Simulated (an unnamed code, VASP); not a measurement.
One calculation of ZnO, two programs

The input INCAR:

```
SYSTEM = ZnO
PREC = Accurate
ENCUT = 600
EDIFF = 1E-6
ISMEAR = 0
SIGMA = 0.1
LREAL = .FALSE.
LASPH = .TRUE.
NELM = 120
ALGO = Normal
ISIF = 2
LWAVE = .FALSE.
LCHARG = .FALSE.
GGA = PS
NBANDS = 16
GGA_COMPAT = .FALSE.
```

File KPOINTS:

```
Automatic mesh
0
G
  8 8 8
  0 0 0
```

The input POSCAR:

```
ZnO
1.0
    0.0000000000      2.1694420000      2.1694420000
    2.1694420000      0.0000000000      2.1694420000
    2.1694420000      2.1694420000      0.0000000000
Zn O
1 1
Direct
    0.0000000000      0.0000000000      0.0000000000
    0.5000000000      0.5000000000      0.5000000000
```

Input for the unnamed code:

```yaml
crystal:
  lattice:
    - [0.0, 2.169442, 2.169442]
    - [2.169442, 0.0, 2.169442]
    - [2.169442, 2.169442, 0.0]
  atoms:
    - { symbol: Zn, position: [0.0, 0.0, 0.0] }
    - { symbol: O, position: [0.5, 0.5, 0.5] }
basis:
  ecutwfc: 420
kpoints:
  mp_grid: { grid: [8, 8, 8] }
hamiltonian:
  xc: pbesol
scf:
  occupations: { method: gaussian, width: 0.1 }
output:
  forces: true
  stress: true
  eigenvalues: true
```

Alike in both runs: task single point; functional PBEsol; k mesh 8 × 8 × 8; occupations gaussian, width 0.1 eV; no spin polarisation.

|  | VASP | unnamed code |
| --- | --- | --- |
| version | VASP 6.6.1 | unnamed code |
| potentials or method | VASP PAW PBE potentials, release 64 (Zn, O), cutoff 600 eV | scalar-relativistic, plane waves, PAW |
| valence electrons in the cell | 18 | 18 |

```csv
,VASP,unnamed code,unnamed code less VASP
gap on the k mesh at the Fermi level (eV),0.61,0.64,+0.029
least direct gap on the mesh (eV),1.85,1.88,+0.029
pressure (GPa),-7.9,-8.6,-0.75
```

VASP's potentials were made for PBE, not for PBEsol.

Time and hardware:

|  | unnamed code | VASP |
| --- | --- | --- |
| wall time | 0.26 s | not given |
| run on | 4 threads | 1 core |
| processor | not recorded | Intel Xeon 6975P-C (Granite Rapids) |
| launch command | `dft run input.yaml --threads 4 --pin off --max-ram 5120MiB --backend cpu --events-out ev --progress --plain --runs-dir out` | `mpirun -np 1 vasp_std > vasp.out` |

Each run was timed once on a shared host, so it is rough. A time includes anything else that the run computed. The unnamed code was a development build. These times show the scale of the cost.
